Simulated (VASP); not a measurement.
# Y2F (P6/mmm) in VASP: single point with PBE

Aim: the single point of Y2F with PBE.

Program: VASP 6.6.1. These are calculated values, not measurements. Logs are shortened: lines on timing, memory, paths and dates and some standing lists are left out, and cuts for length are marked.

## 1. The cell of the first run

The structure is hexagonal, space group P6/mmm (No. 191). Conventional cell: a = 3.517 Å, b = 3.517 Å, c = 7.757 Å, α = 90.00°, β = 90.00°, γ = 120.00°. Y (site symmetry 6mm) has 1 F at 2.16 Å within 2.9 Å. F (site symmetry 6/mmm) has 2 Y at 2.16 Å within 2.9 Å.

The cell was generated, and may not be a known phase.

## 2. Single point, PBE

INCAR reads:

```
PREC = Accurate
ENCUT = 600
EDIFF = 1E-6
ISMEAR = 0
SIGMA = 0.2
LREAL = F
LASPH = T
NELM = 120
ALGO = Normal
ISIF = 2
LWAVE = F
LCHARG = F
GGA = PE
NBANDS = 22
GGA_COMPAT = F
```

KPOINTS reads:

```
Automatic mesh
0
Gamma
  7 7 3
```

POSCAR reads:

```
Y2F
1.0
    3.5173170039      0.0000000031      0.0000000000
   -1.7586585047      3.0460858770      0.0000000000
    0.0000000000      0.0000000000      7.7569688829
Y F
2 1
Direct
    0.0000000000      0.0000000000      0.7214814539
    0.0000000000      0.0000000000      0.2785185461
    0.0000000000      0.0000000000      0.0000000000
```

Potentials or basis: VASP PAW PBE potentials, release 64 (Y_sv, F).

Command:

```
$ cat potpaw_PBE.64/Y_sv/POTCAR potpaw_PBE.64/F/POTCAR > POTCAR
$ mpirun -np 1 vasp_std > vasp.out
```

OUTCAR:

```text
PREC = Accurate
   ENCUT = 600
   EDIFF = 1E-6
   ISMEAR = 0
   LREAL = F
   LASPH = T
   NELM = 120
   ISIF = 2
   GGA = PE

 ion  position               nearest neighbor table
   1  0.000  0.000  0.721-   3 2.16   2 3.44   2 4.32
   2  0.000  0.000  0.279-   3 2.16   1 3.44   1 4.32
   3  0.000  0.000  0.000-   1 2.16   2 2.16

  LATTYP: Found a hexagonal cell.
 ALAT       =     3.5173170039
 C/A-ratio  =     2.2053653038

  Lattice vectors:

 A1 = (   3.5173170039,   0.0000000031,   0.0000000000)
 A2 = (  -1.7586585047,   3.0460858770,   0.0000000000)
 A3 = (   0.0000000000,   0.0000000000,   7.7569688829)

Analysis of symmetry for initial positions (statically):
=====================================================================
 Subroutine PRICEL returns:
 Original cell was already a primitive cell.

 Routine SETGRP: Setting up the symmetry group for a
 hexagonal supercell.

 Subroutine GETGRP returns: Found 24 space group operations
 (whereof 24 operations were pure point group operations)
 out of a pool of 24 trial point group operations.

The static configuration has the point symmetry D_6h.

Analysis of symmetry for dynamics (positions and initial velocities):
=====================================================================
 Subroutine PRICEL returns:
 Original cell was already a primitive cell.

 Routine SETGRP: Setting up the symmetry group for a
 hexagonal supercell.

 Subroutine GETGRP returns: Found 24 space group operations
 (whereof 24 operations were pure point group operations)
 out of a pool of 24 trial point group operations.

The dynamic configuration has the point symmetry D_6h.

 Subroutine INISYM returns: Found 24 space group operations
 (whereof 24 operations are pure point group operations),
 and found     1 'primitive' translations

----------------------------------------------------------------------------------------

                                     Primitive cell

  volume of cell :      83.1085

  direct lattice vectors                    reciprocal lattice vectors
     3.517317004  0.000000003  0.000000000     0.284307612  0.164145077  0.000000000
    -1.758658505  3.046085877  0.000000000    -0.000000000  0.328290153  0.000000000
     0.000000000  0.000000000  7.756968883     0.000000000  0.000000000  0.128916335

  length of vectors
     3.517317004  3.517317004  7.756968883     0.328290153  0.328290153  0.128916335

  position of ions in fractional coordinates (direct lattice)
     0.000000000  0.000000000  0.721481454
     0.000000000  0.000000000  0.278518546
     0.000000000  0.000000000  0.000000000

  ion indices of the primitive-cell ions
   primitive index   ion index
                 1           1
                 2           2
                 3           3

----------------------------------------------------------------------------------------

 KPOINTS: Automatic mesh

Automatic generation of k-mesh.
 Grid dimensions read from file:
 generate k-points for:    7    7    3

 Generating k-lattice:

  Cartesian coordinates                     Fractional coordinates (reciprocal lattice)
     0.040615373  0.023449297  0.000000000     0.142857143 -0.000000000  0.000000000
    -0.000000000  0.046898593  0.000000000     0.000000000  0.142857143  0.000000000
     0.000000000  0.000000000  0.042972112     0.000000000  0.000000000  0.333333333

  Length of vectors
     0.046898593  0.046898593  0.042972112

  Shift w.r.t. Gamma in fractional coordinates (k-lattice)
     0.000000000  0.000000000  0.000000000

 Subroutine IBZKPT returns following result:
 ===========================================

 Found     16 irreducible k-points:

 Following reciprocal coordinates:
            Coordinates               Weight
  0.000000  0.000000  0.000000      1.000000
  0.142857  0.000000  0.000000      6.000000
  0.285714  0.000000  0.000000      6.000000
  0.428571 -0.000000  0.000000      6.000000
  0.142857  0.142857  0.000000      6.000000
  0.285714  0.142857  0.000000     12.000000
[... 8 lines left out ...]
  0.428571  0.142857  0.333333     12.000000
  0.285714  0.285714  0.333333     12.000000
   k-points           NKPTS =     16   k-points in BZ     NKDIM =     16   number of bands    NBANDS=     22
   number of dos      NEDOS =    301   number of ions     NIONS =      3
   total plane-waves  NPLWV =  50176
   dimension x,y,z NGX =    28 NGY =   28 NGZ =   64
   dimension x,y,z NGXF=    56 NGYF=   56 NGZF=  128
   ions per type =               2   1
   NGX,Y,Z   is equivalent  to a cutoff of  13.23, 13.23, 13.72 a.u.
   NGXF,Y,Z  is equivalent  to a cutoff of  26.47, 26.47, 27.43 a.u.
 SYSTEM =  unknown system
   PREC   = accura    normal or accurate (medium, high low for compatibility)
   ISTART =      0    job   : 0-new  1-cont  2-samecut
   ICHARG =      2    charge: 1-file 2-atom 10-const
   ISPIN  =      1    spin polarized calculation?
   LNONCOLLINEAR =      F non collinear calculations
   LSORBIT =      F    spin-orbit coupling
   LASPH  =      T    aspherical Exc in radial PAW
   ENCUT  =  600.0 eV  44.10 Ry    6.64 a.u.   7.02  7.02 15.49*2*pi/ulx,y,z
   NELM   =    120;   NELMIN=  2; NELMDL= -5     # of ELM steps
   EDIFF  = 0.1E-05   stopping-criterion for ELM
   LREAL  =      F    real-space projection
   EDIFFG = 0.1E-04   stopping-criterion for IOM
   NSW    =      0    number of steps for IOM
   IBRION =     -1    ionic relax: 0-MD 1-quasi-New 2-CG
   NFREE  =      0    steps in history (QN), initial steepest desc. (CG)
   ISIF   =      2    stress and relaxation
   ISYM   =      2    0-nonsym 1-usesym 2-fastsym
   POTIM  = 0.5000    time-step for ionic-motion
   TEBEG  =    0.0;   TEEND  =   0.0 temperature during run
   PSTRESS=    0.0 pullay stress
   NELECT =      29.0000    total number of electrons
   NUPDOWN=      -1.0000    fix difference up-down
   EMIN   =  10.00;   EMAX   =-10.00  energy-range for DOS
   EFERMI =   0.00;   METHOD = LEGACY
   ISMEAR =     0;   SIGMA  =   0.20  broadening in eV -4-tet -1-fermi 0-gaus
   EFERMI_NEDOS =   21; number of points for ismear=-14 and -15
   IALGO  =     38    algorithm
   IMIX   =      4    mixing-type and parameters
     AMIX     =   0.40;   BMIX     =  1.00
     AMIX_MAG =   1.60;   BMIX_MAG =  1.00
  volume/ion in A,a.u.               =      27.70       186.95
  Fermi-wavevector in a.u.,A,eV,Ry     =   1.152548  2.177999 18.073521  1.328366
  Thomas-Fermi vector in A             =   2.289198
   LORBIT       =      0    0 simple, 1 ext, 2 COOP (PROOUT), +10 PAW based schemes
   GGA     = PE    functional components
   LHFCALC =     F    Hartree Fock is set to
   AEXX    =    0.0000 exact exchange contribution
   IVDW    =     0    specifies the selected vdW correction
   LEPSILON=     F    determine dielectric tensor
   LRPA    =     F    only Hartree local field effects (RPA)
 non-spin polarized calculation
 Gauss-broadening in eV      SIGMA  =   0.20
  energy-cutoff  :      600.00
  volume of cell :       83.11
 maximum number of plane-waves:      2790
   NGX = 15   NGY = 15   NGZ = 31

 number of electron      28.9999999 magnetization

 Free energy of the ion-electron system (eV)
  ---------------------------------------------------
  ext. energy  EPLUGINS =         0.00000000
  ---------------------------------------------------
  free energy    TOTEN  =       -18.89068658 eV

  energy without entropy =      -18.81981065  energy(sigma->0) =      -18.85524861

 E-fermi :   2.5393     XC(G=0):  -8.8869

 val. band max:        2.5367276967   @ k =   0.2857   0.2857   0.3333
 cond. band min:       2.6289366443   @ k =   0.0000   0.0000   0.3333
 fundamental gap:      0.0922089476
 Fermi energy:         2.5392549887

 k-point     1 :       0.0000    0.0000    0.0000
  band No.  band energies     occupation
      1     -40.4790      2.00000
      2     -40.4555      2.00000
      3     -23.5219      2.00000
      4     -20.5783      2.00000
      5     -20.1465      2.00000
      6     -20.1465      2.00000
[... 14 lines left out ...]
     21       6.4090      0.00000
     22       6.4090      0.00000

 k-point     2 :       0.1429    0.0000    0.0000
  band No.  band energies     occupation
      1     -40.4689      2.00000
      2     -40.4456      2.00000
      3     -23.5090      2.00000
      4     -20.5664      2.00000
      5     -20.2456      2.00000
      6     -20.2204      2.00000
[... 14 lines left out ...]
     21       6.0172      0.00000
     22       6.2430      0.00000

 k-point     3 :       0.2857    0.0000    0.0000
  band No.  band energies     occupation
      1     -40.4463      2.00000
      2     -40.4233      2.00000
      3     -23.4798      2.00000
      4     -20.5394      2.00000
      5     -20.4612      2.00000
      6     -20.4302      2.00000
[... 14 lines left out ...]
     21       6.1329      0.00000
     22       6.2330      0.00000

 k-point     4 :       0.4286   -0.0000    0.0000
  band No.  band energies     occupation
      1     -40.4280      2.00000
      2     -40.4053      2.00000
      3     -23.4562      2.00000
      4     -20.6280      2.00000
      5     -20.5932      2.00000
      6     -20.5172      2.00000
[... 14 lines left out ...]
     21       6.3478      0.00000
     22       7.5488      0.00000

 k-point     5 :       0.1429    0.1429    0.0000
  band No.  band energies     occupation
      1     -40.4526      2.00000
      2     -40.4295      2.00000
      3     -23.4880      2.00000
      4     -20.5469      2.00000
      5     -20.3883      2.00000
      6     -20.3592      2.00000
[... 217 lines left out ...]
 k-point    14 :       0.2857    0.1429    0.3333
  band No.  band energies     occupation
      1     -40.4284      2.00000
      2     -40.4129      2.00000
      3     -23.4432      2.00000
      4     -20.6780      2.00000
      5     -20.5466      2.00000
      6     -20.5222      2.00000
[... 14 lines left out ...]
     21       6.3867      0.00000
     22       7.3096      0.00000

 k-point    15 :       0.4286    0.1429    0.3333
  band No.  band energies     occupation
      1     -40.4193      2.00000
      2     -40.4039      2.00000
      3     -23.4316      2.00000
      4     -20.6650      2.00000
      5     -20.6163      2.00000
      6     -20.5907      2.00000
[... 14 lines left out ...]
     21       6.1826      0.00000
     22       8.1831      0.00000

 k-point    16 :       0.2857    0.2857    0.3333
  band No.  band energies     occupation
      1     -40.4170      2.00000
      2     -40.4017      2.00000
      3     -23.4287      2.00000
      4     -20.6618      2.00000
      5     -20.5493      2.00000
      6     -20.5250      2.00000
[... 14 lines left out ...]
     21       5.6475      0.00000
     22       8.0237      0.00000

------------------------ aborting loop because EDIFF is reached ----------------------------------------

  FORCE on cell =-STRESS in cart. coord.  units (eV):
  Direction    XX          YY          ZZ          XY          YZ          ZX
  --------------------------------------------------------------------------------------
  -------------------------------------------------------------------------------------
  Total        0.0030162      0.0030162      0.0705426     -0.0000000      0.0000000      0.0000000
  in kB        0.0581463      0.0581463      1.3599290     -0.0000000      0.0000000      0.0000000
  external PRESSURE =       0.4920739 kB  Pullay stress =       0.0000000 kB

 VOLUME and BASIS-vectors are now :
 -----------------------------------------------------------------------------
  energy-cutoff  :      600.00
  volume of cell :       83.11
      direct lattice vectors                 reciprocal lattice vectors
     3.517317004  0.000000003  0.000000000     0.284307612  0.164145077  0.000000000
    -1.758658505  3.046085877  0.000000000    -0.000000000  0.328290153  0.000000000
     0.000000000  0.000000000  7.756968883     0.000000000  0.000000000  0.128916335

 POSITION                                       TOTAL-FORCE (eV/Angst)
 -----------------------------------------------------------------------------------
      0.00000      0.00000      5.59651         0.000000      0.000000     -0.005153
      0.00000      0.00000      2.16046        -0.000000     -0.000000      0.005153
      0.00000      0.00000      0.00000        -0.000000     -0.000000      0.000000
 -----------------------------------------------------------------------------------
    total drift:                               -0.000000     -0.000000      0.000000

  FREE ENERGIE OF THE ION-ELECTRON SYSTEM (eV)
  ---------------------------------------------------
  free  energy   TOTEN  =       -18.8906865831 eV

  energy  without entropy=      -18.8198106465  energy(sigma->0) =      -18.85524861
```

Run time: 28 s. Hardware: 1 thread of Intel Xeon 8481C, shared host; peak memory 0.24 GiB.

Results:

```
Free energy            : -18.8907 eV
Pressure               : 0.0 GPa
Largest force          : 0.005 eV/Å
Band gap on the k mesh : zero (an odd number of electrons rules out a gap without spin polarisation)
```

Forces in eV/Å, atoms in the order of the input:
```
Y    0.000  0.000 -0.005
Y    0.000  0.000  0.005
F    0.000  0.000  0.000
```

Stress tensor (GPa, compression positive):
```
0.01 0.00 0.00
0.00 0.01 0.00
0.00 0.00 0.14
```

The gap in the log of VASP goes by the Fermi energy; the results here count the filled bands.